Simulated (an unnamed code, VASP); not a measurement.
## One calculation of SnGeP6, two programs

```
Sn Ge P
1.0
     3.64402    2.10388    3.48997
    -3.64402    2.10388    3.48997
     0.00000   -4.20776    3.48997
Sn Ge P
1 1 6
Direct
  0.75372 0.75372 0.75372
  0.23685 0.23685 0.23685
  0.28667 0.28667 0.76214
  0.24124 0.69985 0.69985
  0.28667 0.76214 0.28667
  0.76214 0.28667 0.28667
  0.69985 0.69985 0.24124
  0.69985 0.24124 0.69985
```

Alike in both runs: functional PBE; k mesh 6 × 6 × 6; occupations gaussian, width 0.1 eV; no spin polarisation.

The unnamed code relaxed the structure, and its values are those at the end. VASP's run is a single point on that final structure, the one shown.

|  | VASP | unnamed code |
| --- | --- | --- |
| version | VASP 6.6.1 | unnamed code |
| potentials or method | VASP PAW PBE potentials, release 64 (Sn_d, Ge_d, P) | scalar-relativistic, plane waves, PAW |
| plane-wave cutoff (eV) | 520 | 420 |
| valence electrons in the cell | 58 | 58 |

```tsv
	VASP	unnamed code	unnamed code less VASP
gap on the k mesh at the Fermi level (eV)	none	none	-
pressure (GPa)	-0.2	0.0	+0.18
rms of the force components (eV/Å)	0.024	0.000	-0.0234
```

A gap of «none» marks a metal or a gap that the smearing closes.

How long it took:

- unnamed code: 36 s of wall time on 3 threads of an Intel Xeon Platinum 8259CL (Skylake/Cascade Lake), started by `dft run input.yaml --threads 3 --pin off --max-ram 7680MiB --backend cpu --events-out ev --progress --plain --runs-dir out`.

Each time is that of a single run on a host shared with other jobs, which can slow it. The unnamed code's time covers its whole relaxation, of 5 steps. The unnamed code was a development build.
